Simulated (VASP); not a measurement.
# Ti8CO16 (a cell with a defect) in VASP: single point with LDA

Aim: the single point of Ti8CO16 (a cell with a defect) with LDA.

Program: VASP 6.6.1. These are calculated values, not measurements. Logs are shortened: lines on timing, memory, paths and dates and some standing lists are left out, and cuts for length are marked.

**1. The cell of the first run**

The cell holds a defect, 25 atoms: a = 6.567 Å, b = 6.567 Å, c = 5.927 Å, α = 90.00°, β = 90.00°, γ = 90.00°.

**2. Single point, LDA**

Input file INCAR:

```
SYSTEM = Ti8CO16
PREC = Accurate
ENCUT = 520
EDIFF = 1E-6
ISMEAR = -1
SIGMA = 0.01
LREAL = .FALSE.
LASPH = .TRUE.
NELM = 120
ALGO = Normal
ISIF = 2
LWAVE = .FALSE.
LCHARG = .TRUE.
LELF = .TRUE.
LVHAR = .TRUE.
NBANDS = 116
GGA_COMPAT = .FALSE.
```

Input file KPOINTS:

```
Automatic mesh
0
Gamma
  1 1 1
  0.25 0.25 0.25
```

Input file POSCAR:

```
Ti8CO16
1.0
    4.6435389800      4.6435389800      0.0000000000
   -4.6435389800      4.6435389800      0.0000000000
    0.0000000000      0.0000000000      5.9273749100
Ti O C
8 16 1
Direct
   -0.0222800000      0.4711491400     -0.0078740100
    0.5238419600      0.0291846700      0.0070597700
    0.0132880600     -0.0419936600      0.2638973100
    0.4841410400      0.5408365800      0.2426601000
   -0.0264127300      0.4696597400      0.4994963800
    0.5197106700      0.0276935900      0.5144297000
    0.0239659500     -0.0040267000      0.7603334200
    0.4734649200      0.5028699400      0.7462227000
    0.1826437900      0.4833448900      0.2582968000
    0.6995400100     -0.0082107000      0.2539563500
   -0.0015229800      0.1842915900      0.0135791000
    0.5125705700      0.7031678200     -0.0250201400
    0.0030504600      0.7902611200     -0.0064800500
    0.4952103000      0.3137882900      0.0017789500
    0.3147858500      0.0154964300      0.2482613400
    0.7978895900      0.5070503100      0.2526017400
    0.1845709300      0.4903754100      0.7560871100
    0.7015733100      0.0147602400      0.7543310300
    0.0022205200      0.1850528700      0.5047798500
    0.4943816500      0.7085784000      0.5130381700
   -0.0151398100      0.7956718800      0.5315783200
    0.4989527800      0.3145485300      0.4929781600
    0.3128601500      0.0084646200      0.7504721500
    0.7958570200      0.4840801000      0.7522266700
    0.2487135800      0.7494215600      0.2532779400
```

Potentials or basis: VASP PAW LDA potentials, release 64 (Ti_sv, O, C).

Launch:

```bash
$ cat potpaw_LDA.64/Ti_sv/POTCAR potpaw_LDA.64/O/POTCAR potpaw_LDA.64/C/POTCAR > POTCAR
$ mpirun -np 1 vasp_std > vasp.out
```

OUTCAR:

```text
SYSTEM = Ti8CO16
   PREC = Accurate
   ENCUT = 520
   EDIFF = 1E-6
   ISMEAR = -1
   LREAL = .FALSE.
   LASPH = .TRUE.
   NELM = 120
   ISIF = 2

 ion  position               nearest neighbor table
   1  0.978  0.471  0.992-  24 1.86  11 1.89  17 1.95  16 1.96   9 2.08  13 2.10   5 2.92
   2  0.524  0.029  0.007-  14 1.88  10 1.88  18 1.90  15 1.98  23 2.06  12 2.15   6 2.92
   3  0.013  0.958  0.264-  21 1.92  13 1.95  15 2.02  19 2.07  25 2.07  10 2.07  11 2.10
   4  0.484  0.541  0.243-  12 1.92  20 1.95   9 2.02  14 2.07  25 2.07  16 2.07  22 2.10
   5  0.974  0.470  0.499-  19 1.88  16 1.88  24 1.90   9 1.98  17 2.06  21 2.15   1 2.92
   6  0.520  0.028  0.514-  18 1.86  22 1.89  23 1.95  10 1.96  15 2.08  20 2.10   2 2.92
   7  0.024  0.996  0.760-  23 1.90  21 1.91  13 1.94  11 1.95  19 1.96  18 2.12
   8  0.473  0.503  0.746-  17 1.90  12 1.91  20 1.94  22 1.95  14 1.96  24 2.12
   9  0.183  0.483  0.258-  25 1.80   5 1.98   4 2.02   1 2.08
  10  0.700  0.992  0.254-   2 1.88   6 1.96   3 2.07
  11  0.998  0.184  0.014-   1 1.89   7 1.95   3 2.10
  12  0.513  0.703  0.975-   8 1.91   4 1.92   2 2.15
  13  0.003  0.790  0.994-   7 1.94   3 1.95   1 2.10
  14  0.495  0.314  0.002-   2 1.88   8 1.96   4 2.07
  15  0.315  0.015  0.248-  25 1.80   2 1.98   3 2.02   6 2.08
  16  0.798  0.507  0.253-   5 1.88   1 1.96   4 2.07
  17  0.185  0.490  0.756-   8 1.90   1 1.95   5 2.06
  18  0.702  0.015  0.754-   6 1.86   2 1.90   7 2.12
  19  0.002  0.185  0.505-   5 1.88   7 1.96   3 2.07
  20  0.494  0.709  0.513-   8 1.94   4 1.95   6 2.10
  21  0.985  0.796  0.532-   7 1.91   3 1.92   5 2.15
  22  0.499  0.315  0.493-   6 1.89   8 1.95   4 2.10
  23  0.313  0.008  0.750-   7 1.90   6 1.95   2 2.06
  24  0.796  0.484  0.752-   1 1.86   5 1.90   8 2.12
  25  0.249  0.749  0.253-  15 1.80   9 1.80   3 2.07   4 2.07

  LATTYP: Found a simple tetragonal cell.
 ALAT       =     6.5669558029
 C/A-ratio  =     0.9026061828

  Lattice vectors:

 A1 = (   4.6435389800,   4.6435389800,   0.0000000000)
 A2 = (  -4.6435389800,   4.6435389800,   0.0000000000)
 A3 = (   0.0000000000,   0.0000000000,   5.9273749100)

Analysis of symmetry for initial positions (statically):
=====================================================================
 Subroutine PRICEL returns:
 Original cell was already a primitive cell.

 Routine SETGRP: Setting up the symmetry group for a
 simple tetragonal supercell.

 Subroutine GETGRP returns: Found  2 space group operations
 (whereof  1 operations were pure point group operations)
 out of a pool of 16 trial point group operations.

The static configuration has the point symmetry C_1 .
 The point group associated with its full space group is S_2 .

Analysis of symmetry for dynamics (positions and initial velocities):
=====================================================================
 Subroutine PRICEL returns:
[... 148 lines left out ...]
   EMIN   =  10.00;   EMAX   =-10.00  energy-range for DOS
   EFERMI =   0.00;   METHOD = LEGACY
   ISMEAR =    -1;   SIGMA  =   0.01  broadening in eV -4-tet -1-fermi 0-gaus
   EFERMI_NEDOS =   21; number of points for ismear=-14 and -15
   IALGO  =     38    algorithm
   IMIX   =      4    mixing-type and parameters
     AMIX     =   0.40;   BMIX     =  1.00
     AMIX_MAG =   1.60;   BMIX_MAG =  1.00
  volume/ion in A,a.u.               =      10.22        69.00
  Fermi-wavevector in a.u.,A,eV,Ry     =   1.498408  2.831580 30.548149  2.245226
  Thomas-Fermi vector in A             =   2.610171
   LORBIT       =      0    0 simple, 1 ext, 2 COOP (PROOUT), +10 PAW based schemes
   GGA     = CA    functional components
   LHFCALC =     F    Hartree Fock is set to
   AEXX    =    0.0000 exact exchange contribution
   IVDW    =     0    specifies the selected vdW correction
   LEPSILON=     F    determine dielectric tensor
   LRPA    =     F    only Hartree local field effects (RPA)
 non-spin polarized calculation
  energy-cutoff  :      520.00
  volume of cell :      255.62
 maximum number of plane-waves:      6869
 NGX is ok and might be reduce to    50

 number of electron     196.0000007 magnetization

 Free energy of the ion-electron system (eV)
  ---------------------------------------------------
  ext. energy  EPLUGINS =         0.00000000
  ---------------------------------------------------
  free energy    TOTEN  =      -238.25775133 eV

  energy without entropy =     -238.25775133  energy(sigma->0) =     -238.25775133

 E-fermi :   5.6405     XC(G=0): -12.0469

 val. band max:        5.2674116911   @ k =  -0.2500  -0.2500   0.2500
 cond. band min:       6.7005969316   @ k =  -0.2500  -0.2500   0.2500
 fundamental gap:      1.4331852404
 Fermi energy:         5.6405130054

 k-point     1 :       0.2500    0.2500    0.2500
  band No.  band energies     occupation
      1     -51.4119      2.00000
      2     -51.4116      2.00000
      3     -51.3806      2.00000
      4     -51.3804      2.00000
      5     -51.2356      2.00000
      6     -51.2354      2.00000
[... 441 lines left out ...]
    109       7.6764      0.00000
    110       7.7419      0.00000
 [bands above 110 left out]

------------------------ aborting loop because EDIFF is reached ----------------------------------------

  FORCE on cell =-STRESS in cart. coord.  units (eV):
  Direction    XX          YY          ZZ          XY          YZ          ZX
  --------------------------------------------------------------------------------------
  -------------------------------------------------------------------------------------
  Total      -16.4363596     -7.1376378     -7.2209067      3.1860208     -0.6782288     -1.5200368
  in kB     -103.0209696    -44.7377879    -45.2597063     19.9695653     -4.2510503     -9.5273937
  external PRESSURE =     -64.3394879 kB  Pullay stress =       0.0000000 kB

 VOLUME and BASIS-vectors are now :
 -----------------------------------------------------------------------------
  energy-cutoff  :      520.00
  volume of cell :      255.62
      direct lattice vectors                 reciprocal lattice vectors
     4.643538980  4.643538980  0.000000000     0.107676495  0.107676495  0.000000000
    -4.643538980  4.643538980  0.000000000    -0.107676495  0.107676495  0.000000000
     0.000000000  0.000000000  5.927374910     0.000000000  0.000000000  0.168708748

 POSITION                                       TOTAL-FORCE (eV/Angst)
 -----------------------------------------------------------------------------------
      2.35228      6.72788      5.88070         0.096020      0.055100      0.169370
      2.29696      2.56800      0.04185         0.058761     -0.158342     -0.230948
     -4.38684      4.51024      1.56422        -0.098478      0.091914      0.021803
     -0.26327      4.75952      1.43834         0.098478     -0.091914     -0.021803
      2.34001      6.70177      2.96070        -0.058761      0.158342      0.230948
      2.28470      2.54189      3.04922        -0.096020     -0.055100     -0.169370
[... 17 lines left out ...]
      1.44775      5.94344      4.45873         0.129215     -0.012003     -0.057219
     -2.32506      4.63488      1.50127         0.000000      0.000000     -0.000000
 -----------------------------------------------------------------------------------
    total drift:                               -0.360765     -0.132434     -0.138361

  FREE ENERGIE OF THE ION-ELECTRON SYSTEM (eV)
  ---------------------------------------------------
  free  energy   TOTEN  =      -238.2577513277 eV

  energy  without entropy=     -238.2577513277  energy(sigma->0) =     -238.25775133
```

OSZICAR:

```text
N       E                     dE             d eps       ncg     rms          rms(c)
DAV:   1     0.323008583314E+04    0.32301E+04   -0.96038E+04   928   0.201E+03
DAV:   2     0.439414884946E+03   -0.27907E+04   -0.26822E+04   928   0.637E+02
DAV:   3    -0.241040591981E+03   -0.68046E+03   -0.65970E+03  1168   0.266E+02
DAV:   4    -0.298742338908E+03   -0.57702E+02   -0.57476E+02  1312   0.855E+01
DAV:   5    -0.302667357985E+03   -0.39250E+01   -0.39231E+01  1472   0.177E+01    0.615E+01
DAV:   6    -0.241764245852E+03    0.60903E+02   -0.46058E+02  1352   0.100E+02    0.264E+01
DAV:   7    -0.239558208178E+03    0.22060E+01   -0.91827E+01  1336   0.368E+01    0.154E+01
DAV:   8    -0.238679147207E+03    0.87906E+00   -0.16651E+01  1384   0.183E+01    0.678E+00
DAV:   9    -0.238246697394E+03    0.43245E+00   -0.35692E+00  1336   0.823E+00    0.244E+00
DAV:  10    -0.238261599364E+03   -0.14902E-01   -0.55144E-01  1344   0.367E+00    0.133E+00
DAV:  11    -0.238260916946E+03    0.68242E-03   -0.15318E-01  1368   0.215E+00    0.598E-01
DAV:  12    -0.238257543967E+03    0.33730E-02   -0.29664E-02  1376   0.778E-01    0.181E-01
DAV:  13    -0.238258041389E+03   -0.49742E-03   -0.85531E-03  1376   0.349E-01    0.168E-01
DAV:  14    -0.238257804439E+03    0.23695E-03   -0.18584E-03  1360   0.162E-01    0.749E-02
DAV:  15    -0.238257761623E+03    0.42816E-04   -0.38841E-04  1360   0.792E-02    0.242E-02
DAV:  16    -0.238257752653E+03    0.89696E-05   -0.67969E-05  1376   0.369E-02    0.106E-02
DAV:  17    -0.238257751957E+03    0.69634E-06   -0.19776E-05  1232   0.192E-02    0.748E-03
DAV:  18    -0.238257751328E+03    0.62888E-06   -0.58752E-06   928   0.103E-02
   1 F= -.23825775E+03 E0= -.23825775E+03  d E =0.000000E+00
```

stdout:

```text
POSCAR found type information on POSCAR TiO C
 POSCAR found :  3 types and      25 ions
 scaLAPACK will be used
 -----------------------------------------------------------------------------
|                                                                             |
|                                                                             |
|     You have a (more or less) 'large supercell' and for larger cells it     |
|     might be more efficient to use real-space projection operators.         |
|     Therefore, try LREAL= Auto in the INCAR file.                           |
|     Mind: For very accurate calculation, you might also keep the            |
|     reciprocal projection scheme (i.e. LREAL=.FALSE.).                      |
|                                                                             |
 -----------------------------------------------------------------------------

 LDA part: xc-table for (Slater(with rela. corr.)+CA(PZ))
 , standard interpolation
 POSCAR, INCAR and KPOINTS ok, starting setup
 FFT: planning ... GRIDC
 FFT: planning ... GRID_SOFT
 FFT: planning ... GRID
 WAVECAR not read
 entering main loop
```

It took 6.7 min on 1 thread of Intel Xeon 8481C, shared host; peak memory 0.32 GiB.

What came out:

```yaml
Free_energy: -238.2578 eV
Pressure: -6.4 GPa
Largest_force: 0.286 eV/Å
Band_gap_on_the_k_mesh: 1.43 eV
```

Forces in eV/Å, atoms in the order of the input:
```
Ti   0.096  0.055  0.169
Ti   0.059 -0.158 -0.231
Ti  -0.098  0.092  0.022
Ti   0.098 -0.092 -0.022
Ti  -0.059  0.158  0.231
Ti  -0.096 -0.055 -0.169
Ti  -0.046 -0.033 -0.025
Ti   0.046  0.033  0.025
O   -0.184  0.045 -0.088
O   -0.029  0.023  0.073
O    0.006 -0.054 -0.145
O   -0.085 -0.104  0.096
O   -0.022  0.148  0.012
O   -0.073  0.157  0.110
O    0.184 -0.045  0.088
O    0.029 -0.023 -0.073
O   -0.062 -0.086 -0.123
O   -0.129  0.012  0.057
O    0.073 -0.157 -0.110
O    0.022 -0.148 -0.012
O    0.085  0.104 -0.096
O   -0.006  0.054  0.145
O    0.062  0.086  0.123
O    0.129 -0.012 -0.057
C    0.000  0.000  0.000
```

Stress tensor (GPa, compression positive):
```
-10.30   2.00  -0.95
  2.00  -4.47  -0.43
 -0.95  -0.43  -4.53
```
